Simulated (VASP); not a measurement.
# GaAs (F-43m) in VASP: single point with r2SCAN

Aim: the single point of GaAs with r2SCAN.

Everything below comes from runs of VASP 6.6.1. Logs are shortened: lines on timing, memory, paths and dates and some standing lists are left out, and cuts for length are marked.

## Step 1: The cell of the first run

Symmetry: F-43m, No. 216, cubic system. Conventional cell: a = 5.665 Å, b = 5.665 Å, c = 5.665 Å, α = 90.00°, β = 90.00°, γ = 90.00°. Within 3.2 Å of Ga (site symmetry -43m) lie 4 As at 2.45 Å. As (site symmetry -43m) has 4 Ga at 2.45 Å within 3.2 Å.

## Step 2: Single point, r2SCAN

Contents of POSCAR:

```
GaAs
1.0
    0.0000000000      2.8324871016      2.8324871016
    2.8324871016      0.0000000000      2.8324871016
    2.8324871016      2.8324871016      0.0000000000
Ga As
1 1
Direct
    0.0000000000      0.0000000000      0.0000000000
    0.7500000000      0.7500000000      0.7500000000
```

Contents of INCAR.step1:

```
ALGO     = Normal         # electronic algorithm
EDIFF    = 1E-5           # SCF threshold, eV
ENCUT    = 550            # plane-wave cutoff, eV
GGA      = PE             # functional
GGA_COMPAT= False        
ISMEAR   = 0              # smearing method
LASPH    = True           # aspherical terms in the spheres
LCHARG   = False          # write CHGCAR
LREAL    = False          # projectors in reciprocal space
LWAVE    = True           # write WAVECAR
NBANDS   = 16             # bands
NELM     = 120            # most SCF steps
PREC     = Accurate       # precision mode
SIGMA    = 0.01           # smearing width, eV
```

Contents of INCAR.step2:

```
ALGO     = Normal         # electronic algorithm
EDIFF    = 1E-6           # SCF threshold, eV
ENCUT    = 550            # plane-wave cutoff, eV
GGA_COMPAT= False        
ISIF     = 2              # what is computed and relaxed
ISMEAR   = 0              # smearing method
ISTART   = 1            
LASPH    = True           # aspherical terms in the spheres
LCHARG   = False          # write CHGCAR
LMIXTAU  = True         
LREAL    = False          # projectors in reciprocal space
LWAVE    = False          # write WAVECAR
METAGGA  = R2SCAN         # meta-GGA
NBANDS   = 16             # bands
NELM     = 120            # most SCF steps
PREC     = Accurate       # precision mode
SIGMA    = 0.01           # smearing width, eV
```

Contents of KPOINTS:

```
k-points
0
Gamma
  8 8 8
```

Potentials or basis: VASP PAW PBE potentials, release 64 (Ga_d, As).

Run with:

```sh
> cat potpaw_PBE.64/Ga_d/POTCAR potpaw_PBE.64/As/POTCAR > POTCAR
> cp INCAR.step1 INCAR
> mpirun -np 1 vasp_std > vasp.out
> cp INCAR.step2 INCAR
> mpirun -np 1 vasp_std > vasp.out
```

OUTCAR:

```text
EDIFF = 1E-6
   ENCUT = 550
   ISIF = 2
   ISMEAR = 0
   ISTART = 1
   LASPH = True
   LREAL = False
   METAGGA = R2SCAN
   NELM = 120
   PREC = Accurate

 ion  position               nearest neighbor table
   1  0.000  0.000  0.000-   2 2.45   2 2.45   2 2.45   2 2.45
   2  0.750  0.750  0.750-   1 2.45   1 2.45   1 2.45   1 2.45

  LATTYP: Found a face centered cubic cell.
 ALAT       =     5.6649742032

  Lattice vectors:

 A1 = (   0.0000000000,   2.8324871016,   2.8324871016)
 A2 = (   2.8324871016,   0.0000000000,   2.8324871016)
 A3 = (   2.8324871016,   2.8324871016,   0.0000000000)

Analysis of symmetry for initial positions (statically):
=====================================================================
 Subroutine PRICEL returns:
 Original cell was already a primitive cell.

 Routine SETGRP: Setting up the symmetry group for a
 face centered cubic supercell.

 Subroutine GETGRP returns: Found 24 space group operations
 (whereof 24 operations were pure point group operations)
 out of a pool of 48 trial point group operations.

The static configuration has the point symmetry T_d .

Analysis of symmetry for dynamics (positions and initial velocities):
=====================================================================
 Subroutine PRICEL returns:
 Original cell was already a primitive cell.

 Routine SETGRP: Setting up the symmetry group for a
 face centered cubic supercell.

 Subroutine GETGRP returns: Found 24 space group operations
 (whereof 24 operations were pure point group operations)
 out of a pool of 48 trial point group operations.

The dynamic configuration has the point symmetry T_d .

 Subroutine INISYM returns: Found 24 space group operations
 (whereof 24 operations are pure point group operations),
 and found     1 'primitive' translations

----------------------------------------------------------------------------------------

                                     Primitive cell

  volume of cell :      45.4500

  direct lattice vectors                    reciprocal lattice vectors
     0.000000000  2.832487102  2.832487102    -0.176523310  0.176523310  0.176523310
     2.832487102  0.000000000  2.832487102     0.176523310 -0.176523310  0.176523310
     2.832487102  2.832487102  0.000000000     0.176523310  0.176523310 -0.176523310

  length of vectors
     4.005741674  4.005741674  4.005741674     0.305747342  0.305747342  0.305747342

[... 78 lines left out ...]
   ENCUT  =  550.0 eV  40.42 Ry    6.36 a.u.   7.66  7.66  7.66*2*pi/ulx,y,z
   NELM   =    120;   NELMIN=  2; NELMDL=  0     # of ELM steps
   EDIFF  = 0.1E-05   stopping-criterion for ELM
   LREAL  =      F    real-space projection
   EDIFFG = 0.1E-04   stopping-criterion for IOM
   NSW    =      0    number of steps for IOM
   IBRION =     -1    ionic relax: 0-MD 1-quasi-New 2-CG
   NFREE  =      0    steps in history (QN), initial steepest desc. (CG)
   ISIF   =      2    stress and relaxation
   ISYM   =      2    0-nonsym 1-usesym 2-fastsym
   POTIM  = 0.5000    time-step for ionic-motion
   TEBEG  =    0.0;   TEEND  =   0.0 temperature during run
   PSTRESS=    0.0 pullay stress
   NELECT =      18.0000    total number of electrons
   NUPDOWN=      -1.0000    fix difference up-down
   EMIN   =  10.00;   EMAX   =-10.00  energy-range for DOS
   EFERMI =   0.00;   METHOD = LEGACY
   ISMEAR =     0;   SIGMA  =   0.01  broadening in eV -4-tet -1-fermi 0-gaus
   EFERMI_NEDOS =   21; number of points for ismear=-14 and -15
   IALGO  =     38    algorithm
   IMIX   =      4    mixing-type and parameters
     AMIX     =   0.40;   BMIX     =  1.00
     AMIX_MAG =   1.60;   BMIX_MAG =  1.00
  volume/ion in A,a.u.               =      22.72       153.36
  Fermi-wavevector in a.u.,A,eV,Ry     =   1.202230  2.271886 19.665290  1.445358
  Thomas-Fermi vector in A             =   2.338018
   LORBIT       =      0    0 simple, 1 ext, 2 COOP (PROOUT), +10 PAW based schemes
   METAGGA = R2SCAN    functional components
   LHFCALC =     F    Hartree Fock is set to
   AEXX    =    0.0000 exact exchange contribution
   IVDW    =     0    specifies the selected vdW correction
   LEPSILON=     F    determine dielectric tensor
   LRPA    =     F    only Hartree local field effects (RPA)
 non-spin polarized calculation
 Gauss-broadening in eV      SIGMA  =   0.01
  energy-cutoff  :      550.00
  volume of cell :       45.45
 maximum number of plane-waves:      1363
   NGX = 15   NGY = 15   NGZ = 15

 number of electron      18.0000010 magnetization

 Free energy of the ion-electron system (eV)
  ---------------------------------------------------
  ext. energy  EPLUGINS =         0.00000000
  ---------------------------------------------------
  free energy    TOTEN  =       -27.05316830 eV

  energy without entropy =      -27.05316830  energy(sigma->0) =      -27.05316830

 E-fermi :   3.7250     XC(G=0): -10.2265

 val. band max:        3.6231129701   @ k =   0.0000   0.0000   0.0000
 cond. band min:       4.5713117483   @ k =   0.0000   0.0000   0.0000
 fundamental gap:      0.9481987782
 Fermi energy:         3.7249633823

 k-point     1 :       0.0000    0.0000    0.0000
  band No.  band energies     occupation
      1     -11.6030      2.00000
      2     -11.6030      2.00000
      3     -11.6029      2.00000
      4     -11.5147      2.00000
      5     -11.5147      2.00000
      6      -9.5431      2.00000
[... 433 lines left out ...]
      3     -11.5685      2.00000
      4     -11.5193      2.00000
      5     -11.5111      2.00000
      6      -7.3552      2.00000
[... 8 lines left out ...]
     15      15.9040      0.00000
     16      16.4748      0.00000

 [... further k-points ...]

------------------------ aborting loop because EDIFF is reached ----------------------------------------

  FORCE on cell =-STRESS in cart. coord.  units (eV):
  Direction    XX          YY          ZZ          XY          YZ          ZX
  --------------------------------------------------------------------------------------
  -------------------------------------------------------------------------------------
  Total        0.0481060      0.0481060      0.0481060     -0.0000000      0.0000000     -0.0000000
  in kB        1.6958037      1.6958037      1.6958037     -0.0000000      0.0000000     -0.0000000
  external PRESSURE =       1.6958037 kB  Pullay stress =       0.0000000 kB

 VOLUME and BASIS-vectors are now :
 -----------------------------------------------------------------------------
  energy-cutoff  :      550.00
  volume of cell :       45.45
      direct lattice vectors                 reciprocal lattice vectors
     0.000000000  2.832487102  2.832487102    -0.176523310  0.176523310  0.176523310
     2.832487102  0.000000000  2.832487102     0.176523310 -0.176523310  0.176523310
     2.832487102  2.832487102  0.000000000     0.176523310  0.176523310 -0.176523310

 POSITION                                       TOTAL-FORCE (eV/Angst)
 -----------------------------------------------------------------------------------
      0.00000      0.00000      0.00000         0.000000     -0.000000     -0.000000
      4.24873      4.24873      4.24873        -0.000000      0.000000      0.000000
 -----------------------------------------------------------------------------------
    total drift:                                0.000000      0.000000      0.000000

  FREE ENERGIE OF THE ION-ELECTRON SYSTEM (eV)
  ---------------------------------------------------
  free  energy   TOTEN  =       -27.0531683005 eV

  energy  without entropy=      -27.0531683005  energy(sigma->0) =      -27.05316830
```

OUTCAR.step1:

```text
EDIFF = 1E-5
   ENCUT = 550
   GGA = PE
   ISMEAR = 0
   LASPH = True
[... 676 lines left out ...]
 -----------------------------------------------------------------------------------
      0.00000      0.00000      0.00000        -0.000000     -0.000000     -0.000000
      4.24873      4.24873      4.24873         0.000000      0.000000      0.000000
 -----------------------------------------------------------------------------------
    total drift:                               -0.000000     -0.000000     -0.000001

  FREE ENERGIE OF THE ION-ELECTRON SYSTEM (eV)
  ---------------------------------------------------
  free  energy   TOTEN  =        -8.2525342247 eV

  energy  without entropy=       -8.2525342247  energy(sigma->0) =       -8.25253422
```

OSZICAR.step1:

```text
N       E                     dE             d eps       ncg     rms          rms(c)
DAV:   1     0.862596004833E+02    0.86260E+02   -0.90493E+03   944   0.160E+03
DAV:   2    -0.142046955245E+01   -0.87680E+02   -0.83547E+02  1032   0.321E+02
DAV:   3    -0.830186392209E+01   -0.68814E+01   -0.68594E+01  1152   0.682E+01
DAV:   4    -0.841034005608E+01   -0.10848E+00   -0.10846E+00  1128   0.950E+00
DAV:   5    -0.841178823326E+01   -0.14482E-02   -0.14481E-02  1176   0.993E-01    0.289E+00
DAV:   6    -0.827066600462E+01    0.14112E+00   -0.21120E-01  1408   0.789E+00    0.174E+00
DAV:   7    -0.825117870462E+01    0.19487E-01   -0.63183E-02  1144   0.180E+00    0.560E-01
DAV:   8    -0.825201756216E+01   -0.83886E-03   -0.10247E-02  1112   0.114E+00    0.107E-01
DAV:   9    -0.825241599489E+01   -0.39843E-03   -0.93606E-04  1136   0.362E-01    0.504E-02
DAV:  10    -0.825248302382E+01   -0.67029E-04   -0.72000E-05  1216   0.876E-02    0.274E-02
DAV:  11    -0.825253395861E+01   -0.50935E-04   -0.71477E-05  1032   0.637E-02    0.311E-03
DAV:  12    -0.825253422467E+01   -0.26606E-06   -0.11075E-06   872   0.153E-02
   1 F= -.82525342E+01 E0= -.82525342E+01  d E =-.756547E-46
```

Wall time 90 s (1 thread of Intel Xeon 8481C, shared host); peak memory 0.19 GiB.

Results:

| Item | Value |
| --- | --- |
| Free energy | -27.0532 eV |
| Pressure | 0.2 GPa |
| Band gap on the k mesh | 0.95 eV |

Caveat: the PAW data sets were made with another functional, which shifts forces and pressure a little.
